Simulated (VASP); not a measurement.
# CrTe2 in VASP: single point with PBEsol

Aim: the single point of CrTe2 with PBEsol.

Program: VASP 6.6.1. These are calculated values, not measurements. Logs are shortened: lines on timing, memory, paths and dates and some standing lists are left out, and cuts for length are marked.

## (1) The cell of the first run

The cell holds a slab with vacuum, 3 atoms: a = 3.486 Å, b = 3.486 Å, c = 31.045 Å, α = 90.00°, β = 90.00°, γ = 120.00°.

## (2) Single point, PBEsol

Contents of INCAR:

```
SYSTEM = CrTe2
PREC = Accurate
ENCUT = 520
EDIFF = 1E-6
ISMEAR = 0
SIGMA = 0.01
LREAL = .False.
LASPH = .True.
NELM = 100
ALGO = Normal
ISIF = 2
LWAVE = .False.
LCHARG = .False.
LDIPOL = .True.
IDIPOL = 3
DIPOL = 0.5 0.5 0.290
GGA = PS
NBANDS = 19
```

Contents of KPOINTS:

```
regular mesh
0
Gamma
  6 6 1
  0 0 0
```

Contents of POSCAR:

```
CrTe2
1.0
    3.4864314210      0.0000000000      0.0000000000
   -1.7432157105      3.0193381791      0.0000000000
    0.0000000000      0.0000000000     31.0453894408
Cr Te
1 2
Direct
    0.3333333333      0.6666666667      0.2898981189
    0.6666666667      0.3333333333      0.3441764709
    0.6666666667      0.3333333333      0.2356197669
```

Potentials or basis: VASP PAW PBE potentials, release 64 (Cr_pv, Te).

Started as:

```
$ cat potpaw_PBE.64/Cr_pv/POTCAR potpaw_PBE.64/Te/POTCAR > POTCAR
$ mpirun -np 1 vasp_std > vasp.out
```

OUTCAR:

```text
SYSTEM = CrTe2
   PREC = Accurate
   ENCUT = 520
   EDIFF = 1E-6
   ISMEAR = 0
   LREAL = .False.
   LASPH = .True.
   NELM = 100
   ISIF = 2
   GGA = PS

 ion  position               nearest neighbor table
   1  0.333  0.667  0.290-   3 2.63   2 2.63   3 2.63   2 2.63   3 2.63   2 2.63
   2  0.667  0.333  0.344-   1 2.63   1 2.63   1 2.63   3 3.37
   3  0.667  0.333  0.236-   1 2.63   1 2.63   1 2.63   2 3.37

  LATTYP: Found a hexagonal cell.
 ALAT       =     3.4864314210
 C/A-ratio  =     8.9046321846

  Lattice vectors:

 A1 = (   3.4864314210,   0.0000000000,   0.0000000000)
 A2 = (  -1.7432157105,   3.0193381791,   0.0000000000)
 A3 = (   0.0000000000,   0.0000000000,  31.0453894408)

Analysis of symmetry for initial positions (statically):
=====================================================================
 Subroutine PRICEL returns:
 Original cell was already a primitive cell.

 Routine SETGRP: Setting up the symmetry group for a
 hexagonal supercell.

 Subroutine GETGRP returns: Found 12 space group operations
 (whereof  6 operations were pure point group operations)
 out of a pool of 24 trial point group operations.

The static configuration has the point symmetry C_3v.
 The point group associated with its full space group is D_3h.

Analysis of symmetry for dynamics (positions and initial velocities):
=====================================================================
 Subroutine PRICEL returns:
 Original cell was already a primitive cell.

 Routine SETGRP: Setting up the symmetry group for a
 hexagonal supercell.

 Subroutine GETGRP returns: Found 12 space group operations
 (whereof  6 operations were pure point group operations)
 out of a pool of 24 trial point group operations.

The dynamic configuration has the point symmetry C_3v.
 The point group associated with its full space group is D_3h.

 Subroutine INISYM returns: Found 12 space group operations
 (whereof  6 operations are pure point group operations),
 and found     1 'primitive' translations

----------------------------------------------------------------------------------------

                                     Primitive cell

  volume of cell :     326.8060

  direct lattice vectors                    reciprocal lattice vectors
     3.486431421  0.000000000  0.000000000     0.286826236  0.165599204  0.000000000
    -1.743215710  3.019338179  0.000000000     0.000000000  0.331198409  0.000000000
     0.000000000  0.000000000 31.045389441     0.000000000  0.000000000  0.032210902

  length of vectors
     3.486431421  3.486431421 31.045389441     0.331198409  0.331198409  0.032210902

  position of ions in fractional coordinates (direct lattice)
     0.333333333  0.666666667  0.289898119
     0.666666667  0.333333333  0.344176471
     0.666666667  0.333333333  0.235619767

  ion indices of the primitive-cell ions
   primitive index   ion index
                 1           1
                 2           2
                 3           3

----------------------------------------------------------------------------------------

 KPOINTS: regular mesh

Automatic generation of k-mesh.
 Grid dimensions read from file:
 generate k-points for:    6    6    1

 Generating k-lattice:

  Cartesian coordinates                     Fractional coordinates (reciprocal lattice)
     0.047804373  0.027599867  0.000000000     0.166666667  0.000000000  0.000000000
     0.000000000  0.055199735  0.000000000     0.000000000  0.166666667  0.000000000
     0.000000000  0.000000000  0.032210902     0.000000000  0.000000000  1.000000000

  Length of vectors
     0.055199735  0.055199735  0.032210902

  Shift w.r.t. Gamma in fractional coordinates (k-lattice)
     0.000000000  0.000000000  0.000000000

 Subroutine IBZKPT returns following result:
 ===========================================

 Found      7 irreducible k-points:

 Following reciprocal coordinates:
            Coordinates               Weight
  0.000000  0.000000  0.000000      1.000000
  0.166667  0.000000  0.000000      6.000000
  0.333333  0.000000  0.000000      6.000000
  0.500000  0.000000  0.000000      3.000000
  0.166667  0.166667  0.000000      6.000000
  0.333333  0.166667  0.000000     12.000000
  0.333333  0.333333  0.000000      2.000000
   k-points           NKPTS =      7   k-points in BZ     NKDIM =      7   number of bands    NBANDS=     19
   number of dos      NEDOS =    301   number of ions     NIONS =      3
   total plane-waves  NPLWV = 188160
   dimension x,y,z NGX =    28 NGY =   28 NGZ =  240
   dimension x,y,z NGXF=    56 NGYF=   56 NGZF=  480
   ions per type =               1   2
   NGX,Y,Z   is equivalent  to a cutoff of  13.35, 13.35, 12.85 a.u.
   NGXF,Y,Z  is equivalent  to a cutoff of  26.70, 26.70, 25.70 a.u.
 SYSTEM =  CrTe2
   PREC   = accura    normal or accurate (medium, high low for compatibility)
   ISTART =      0    job   : 0-new  1-cont  2-samecut
   ICHARG =      2    charge: 1-file 2-atom 10-const
   ISPIN  =      1    spin polarized calculation?
   LNONCOLLINEAR =      F non collinear calculations
   LSORBIT =      F    spin-orbit coupling
   LASPH  =      T    aspherical Exc in radial PAW
   ENCUT  =  520.0 eV  38.22 Ry    6.18 a.u.   6.48  6.48 57.72*2*pi/ulx,y,z
   NELM   =    100;   NELMIN=  2; NELMDL= -5     # of ELM steps
   EDIFF  = 0.1E-05   stopping-criterion for ELM
   LREAL  =      F    real-space projection
   EDIFFG = 0.1E-04   stopping-criterion for IOM
   NSW    =      0    number of steps for IOM
   IBRION =     -1    ionic relax: 0-MD 1-quasi-New 2-CG
   NFREE  =      0    steps in history (QN), initial steepest desc. (CG)
   ISIF   =      2    stress and relaxation
   ISYM   =      2    0-nonsym 1-usesym 2-fastsym
   POTIM  = 0.5000    time-step for ionic-motion
   TEBEG  =    0.0;   TEEND  =   0.0 temperature during run
   PSTRESS=    0.0 pullay stress
   NELECT =      24.0000    total number of electrons
   NUPDOWN=      -1.0000    fix difference up-down
   EMIN   =  10.00;   EMAX   =-10.00  energy-range for DOS
   EFERMI =   0.00;   METHOD = LEGACY
   ISMEAR =     0;   SIGMA  =   0.01  broadening in eV -4-tet -1-fermi 0-gaus
   EFERMI_NEDOS =   21; number of points for ismear=-14 and -15
   IALGO  =     38    algorithm
   IMIX   =      4    mixing-type and parameters
     AMIX     =   0.40;   BMIX     =  1.00
     AMIX_MAG =   1.60;   BMIX_MAG =  1.00
  volume/ion in A,a.u.               =     108.94       735.13
  Fermi-wavevector in a.u.,A,eV,Ry     =   0.685565  1.295530  6.394728  0.469999
  Thomas-Fermi vector in A             =   1.765543
   LORBIT       =      0    0 simple, 1 ext, 2 COOP (PROOUT), +10 PAW based schemes
   GGA     = PS    functional components
   LHFCALC =     F    Hartree Fock is set to
   AEXX    =    0.0000 exact exchange contribution
   IVDW    =     0    specifies the selected vdW correction
   LEPSILON=     F    determine dielectric tensor
   LRPA    =     F    only Hartree local field effects (RPA)
 non-spin polarized calculation
 Gauss-broadening in eV      SIGMA  =   0.01
  energy-cutoff  :      520.00
  volume of cell :      326.81
 maximum number of plane-waves:      8887
 NGX is ok and might be reduce to    28
   NGX = 13   NGY = 13   NGZ =115

 dipolmoment           0.000000      0.000000     -0.000001 electrons x Angstroem

 number of electron      24.0000001 magnetization

 dipolmoment           0.000000      0.000000      0.000001 electrons x Angstroem

 Free energy of the ion-electron system (eV)
  ---------------------------------------------------
  ext. energy  EPLUGINS =         0.00000000
  ---------------------------------------------------
  free energy    TOTEN  =       -17.49280229 eV

  energy without entropy =      -17.49280229  energy(sigma->0) =      -17.49280229

 E-fermi :  -2.1606     XC(G=0):  -2.6581

 val. band max:       -2.2638693071   @ k =   0.3333   0.3333   0.0000
 cond. band min:      -1.7538351728   @ k =   0.3333   0.3333   0.0000
 fundamental gap:      0.5100341344
 Fermi energy:        -2.1605880841

 k-point     1 :       0.0000    0.0000    0.0000
  band No.  band energies     occupation
      1     -44.8677      2.00000
      2     -44.8538      2.00000
      3     -44.8538      2.00000
      4     -15.2304      2.00000
      5     -14.1253      2.00000
      6      -7.2590      2.00000
[... 11 lines left out ...]
     18       2.3631      0.00000
     19       2.7197      0.00000

 k-point     2 :       0.1667    0.0000    0.0000
  band No.  band energies     occupation
      1     -44.8661      2.00000
      2     -44.8613      2.00000
      3     -44.8556      2.00000
      4     -14.8504      2.00000
      5     -13.7981      2.00000
      6      -6.8826      2.00000
[... 11 lines left out ...]
     18       2.8190      0.00000
     19       3.1762      0.00000

 k-point     3 :       0.3333    0.0000    0.0000
  band No.  band energies     occupation
      1     -44.8764      2.00000
      2     -44.8628      2.00000
      3     -44.8592      2.00000
      4     -13.8658      2.00000
      5     -12.9559      2.00000
      6      -6.6581      2.00000
[... 11 lines left out ...]
     18       3.6216      0.00000
     19       4.0163      0.00000

 k-point     4 :       0.5000    0.0000    0.0000
  band No.  band energies     occupation
      1     -44.8839      2.00000
      2     -44.8612      2.00000
      3     -44.8610      2.00000
      4     -13.1390      2.00000
      5     -12.3508      2.00000
      6      -7.9228      2.00000
[... 11 lines left out ...]
     18       3.5545      0.00000
     19       3.8784      0.00000

 k-point     5 :       0.1667    0.1667    0.0000
  band No.  band energies     occupation
      1     -44.8713      2.00000
      2     -44.8637      2.00000
      3     -44.8597      2.00000
      4     -14.1589      2.00000
      5     -13.2040      2.00000
      6      -6.3031      2.00000
[... 11 lines left out ...]
     18       3.6810      0.00000
     19       4.0761      0.00000

 k-point     6 :       0.3333    0.1667    0.0000
  band No.  band energies     occupation
      1     -44.8802      2.00000
      2     -44.8647      2.00000
      3     -44.8612      2.00000
      4     -13.1947      2.00000
      5     -12.3865      2.00000
      6      -7.2909      2.00000
[... 11 lines left out ...]
     18       4.4221      0.00000
     19       4.4803      0.00000

 k-point     7 :       0.3333    0.3333    0.0000
  band No.  band energies     occupation
      1     -44.8770      2.00000
      2     -44.8726      2.00000
      3     -44.8604      2.00000
      4     -12.8076      2.00000
      5     -12.0540      2.00000
      6      -6.7449      2.00000
[... 11 lines left out ...]
     18       2.6032      0.00000
     19       4.9925      0.00000

------------------------ aborting loop because EDIFF is reached ----------------------------------------

 vacuum level on the upper side and lower side of the slab       (xc-potential included)        -0.005        -0.005

  FORCE on cell =-STRESS in cart. coord.  units (eV):
  Direction    XX          YY          ZZ          XY          YZ          ZX
  --------------------------------------------------------------------------------------
  -------------------------------------------------------------------------------------
  Total       -1.5333253     -1.5333253     -0.3314562      0.0000000      0.0000000      0.0000000
  in kB       -7.5171791     -7.5171791     -1.6249753      0.0000000      0.0000000      0.0000000
  external PRESSURE =      -5.5531111 kB  Pullay stress =       0.0000000 kB

 VOLUME and BASIS-vectors are now :
 -----------------------------------------------------------------------------
  energy-cutoff  :      520.00
  volume of cell :      326.81
      direct lattice vectors                 reciprocal lattice vectors
     3.486431421  0.000000000  0.000000000     0.286826236  0.165599204  0.000000000
    -1.743215710  3.019338179  0.000000000     0.000000000  0.331198409  0.000000000
     0.000000000  0.000000000 31.045389441     0.000000000  0.000000000  0.032210902

 POSITION                                       TOTAL-FORCE (eV/Angst)
 -----------------------------------------------------------------------------------
     -0.00000      2.01289      9.00000         0.000000     -0.000000     -0.000000
      1.74322      1.00645     10.68509        -0.000000      0.000000     -0.095700
      1.74322      1.00645      7.31491        -0.000000      0.000000      0.095700
 -----------------------------------------------------------------------------------
    total drift:                                0.000000     -0.000000     -0.000099

  FREE ENERGIE OF THE ION-ELECTRON SYSTEM (eV)
  ---------------------------------------------------
  free  energy   TOTEN  =       -17.4928022920 eV

  energy  without entropy=      -17.4928022920  energy(sigma->0) =      -17.49280229

 vacuum level on the upper side and lower side of the slab         2.695         2.695
```

Wall time 2.7 min (1 thread of Intel Xeon 8259CL, shared host); peak memory 0.46 GiB.

Results:

```
Free energy            : -17.4928 eV
Largest force          : 0.096 eV/Å
Band gap on the k mesh : 0.51 eV
```

Forces in eV/Å, atoms in the order of the input:
```
Cr   0.000  0.000  0.000
Te   0.000  0.000 -0.096
Te   0.000  0.000  0.096
```

Levels at points of the mesh, in eV from the valence-band top:
```
           k point  band 10  band 11  band 12  band 13  band 14  band 15
(0.00, 0.00, 0.00)    -0.65    -0.65    -0.20     3.15     3.15     3.16
(0.50, 0.00, 0.00)    -1.17    -0.65    -0.49     0.76     0.91     2.72
```

Caveat: the PAW data sets were made with another functional, which shifts forces and pressure a little; spin-orbit coupling is left out, which moves the levels of the heavy elements.
